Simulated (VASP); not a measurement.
Here is a VASP 6.6.1 calculation.

POSCAR

```
HgTe
1.0
    0.0000000000      2.9851162000      2.9851162000
    2.9851162000      0.0000000000      2.9851162000
    2.9851162000      2.9851162000      0.0000000000
Hg Te
1 1
Direct
    0.0000000000      0.0000000000      0.0000000000
    0.5000000000      0.5000000000      0.5000000000
```

INCAR.step1

```
SYSTEM = HgTe
PREC     = Accurate       ! precision mode
ENCUT    = 520            ! plane-wave cutoff, eV
ISMEAR   = -1             ! smearing method
SIGMA    = 0.1            ! smearing width, eV
LREAL    = .False.        ! projectors in reciprocal space
LASPH    = .True.         ! aspherical terms in the spheres
NELM     = 60             ! most SCF steps
GGA      = PE             ! functional
ALGO     = Normal         ! electronic algorithm
EDIFF    = 1E-4           ! SCF threshold, eV
LWAVE    = .True.         ! write WAVECAR
LCHARG   = .False.        ! write CHGCAR
```

File INCAR.step2:

```
SYSTEM = HgTe
PREC     = Accurate       ! precision mode
ENCUT    = 520            ! plane-wave cutoff, eV
EDIFF    = 1E-6           ! SCF threshold, eV
ISMEAR   = -1             ! smearing method
SIGMA    = 0.1            ! smearing width, eV
LREAL    = .False.        ! projectors in reciprocal space
LASPH    = .True.         ! aspherical terms in the spheres
NELM     = 60             ! most SCF steps
ALGO     = Normal         ! electronic algorithm
ISIF     = 2              ! what is computed and relaxed
LWAVE    = .False.        ! write WAVECAR
LCHARG   = .False.        ! write CHGCAR
METAGGA  = R2SCAN         ! meta-GGA
LMIXTAU  = .True.       
IBRION   = 2              ! ionic algorithm
NSW      = 50             ! ionic steps
EDIFFG   = -0.01          ! ionic threshold
ISTART   = 1
```

File KPOINTS:

```
Automatic mesh
0
Gamma
  10 10 10
  0 0 0
```

Potentials or basis: VASP PAW PBE potentials, release 64 (Hg, Te).

Launch:

```bash
$ cat potpaw_PBE.64/Hg/POTCAR potpaw_PBE.64/Te/POTCAR > POTCAR
$ cp INCAR.step1 INCAR
$ mpirun -np 1 vasp_std > vasp.out
$ cp INCAR.step2 INCAR
$ mpirun -np 1 vasp_std > vasp.out
```

Problem. Estimate the band gap on the k mesh.

Solution. Zero (bands 9 and 10 overlap by 2.97 eV).

Final structure:
```
Hg Te
1.0
     0.00000    2.98512    2.98512
     2.98512    0.00000    2.98512
     2.98512    2.98512    0.00000
Hg Te
1 1
Direct
  0.00000 0.00000 0.00000
  0.50000 0.50000 0.50000
```

Caveat: the relaxation stopped at its first step, so nothing moved; spin-orbit coupling is left out, which moves the levels of the heavy elements.

The r2SCAN relaxation behind this (2 atoms in its input) took 37 s (wall time) on one MPI rank of Intel Xeon 6975P-C (Granite Rapids). The host was shared with other jobs.
